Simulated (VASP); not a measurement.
A run of VASP 6.6.1 is set up as follows.

INCAR

```
PREC = Accurate
ENCUT = 500
EDIFF = 1E-6
ISMEAR = -1
SIGMA = 0.05
LREAL = False
LASPH = True
NELM = 120
ALGO = Normal
ISIF = 2
LWAVE = False
LCHARG = False
GGA = CA
NBANDS = 15
GGA_COMPAT = False
```

Contents of KPOINTS:

```
Automatic mesh
0
Gamma
  8 8 8
```

POSCAR

```
CaS
1.0
    0.0000000000      2.8239188882      2.8239188882
    2.8239188882      0.0000000000      2.8239188882
    2.8239188882      2.8239188882      0.0000000000
Ca S
1 1
Direct
    0.0000000000      0.0000000000      0.0000000000
    0.5000000000      0.5000000000      0.5000000000
```

Potentials or basis: VASP PAW LDA potentials, release 64 (Ca_sv, S).

The run is started by

```bash
$ cat potpaw_LDA.64/Ca_sv/POTCAR potpaw_LDA.64/S/POTCAR > POTCAR
$ mpirun -np 1 vasp_std > vasp.out
```

**Question.** Predict the band gap on the k mesh.

**Answer.** 2.08 eV (least direct gap 2.92 eV).

**Question.** What does it give for the pressure?

**Answer.** -2.6 GPa.

A k mesh can miss the band edges.

The LDA single point behind this (2 atoms in its input) took 25 s (wall time) on one MPI rank of Intel Xeon 8259CL. The host was shared with other jobs.
